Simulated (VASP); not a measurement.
A run of VASP 6.6.1 is set up as follows.

File INCAR:

```
PREC     = Accurate       # precision mode
ENCUT    = 750            # plane-wave cutoff, eV
EDIFF    = 1E-7           # SCF threshold, eV
ISMEAR   = 0              # smearing method
SIGMA    = 0.1            # smearing width, eV
LREAL    = F              # projectors in reciprocal space
LASPH    = T              # aspherical terms in the spheres
NELM     = 200            # most SCF steps
ALGO     = Normal         # electronic algorithm
ISIF     = 3              # what is computed and relaxed
LWAVE    = F              # write WAVECAR
LCHARG   = F              # write CHGCAR
GGA      = PE             # functional
IBRION   = 2              # ionic algorithm
NSW      = 100            # ionic steps
EDIFFG   = -0.01          # ionic threshold
GGA_COMPAT= F            
NELMIN   = 4            
LMAXMIX  = 6              # l up to which the mixer works
```

KPOINTS

```
regular mesh
0
Gamma
  10 8 4
```

POSCAR

```
Li4TmGe
1.0
    3.5431612258      0.0000000000      0.0000000000
    0.0000000000      4.6411963509      0.0000000000
    0.0000000000      0.0000000000      7.8358822156
Li Tm Ge
4 1 1
Direct
    0.5000000000      0.5000000000      0.7133679657
    0.5000000000      0.5000000000      0.2866320343
    0.0000000000      0.0000000000      0.6665900509
    0.0000000000      0.0000000000      0.3334099491
    0.5000000000      0.0000000000      0.0000000000
    0.0000000000      0.5000000000      0.0000000000
```

Potentials or basis: VASP PAW PBE potentials, release 64 (Li_sv, Tm_3, Ge_d), 4f in core.

The run is started by

```sh
$ cat potpaw_PBE.64/Li_sv/POTCAR potpaw_PBE.64/Tm_3/POTCAR potpaw_PBE.64/Ge_d/POTCAR > POTCAR
$ mpirun -np 1 vasp_std > vasp.out
```

Problem. What does it give for the band gap on the k mesh?

Solution. Zero (an odd number of electrons rules out a gap without spin polarisation).

Problem. Estimate the relaxed volume.

Solution. 21.54 Å³/atom.

Forces on the atoms (eV/Å):
```
Li   0.000  0.000 -0.004
Li   0.000  0.000  0.004
Li   0.000  0.000 -0.001
Li   0.000  0.000  0.001
Tm   0.000  0.000  0.000
Ge   0.000  0.000  0.000
```

Caveat: spin-orbit coupling is left out, which moves the levels of the heavy elements; the 4f electrons are frozen in the core, so they carry no moment and show no levels. Spin polarisation is off, so any magnetic state and its effect on volume and gap are missing.

Time and hardware: the PBE cell relaxation behind this (6 atoms in its input) took 19 min of wall time on one MPI rank of Intel Xeon 6975P-C (Granite Rapids). The host was shared with other jobs, which can slow a run.
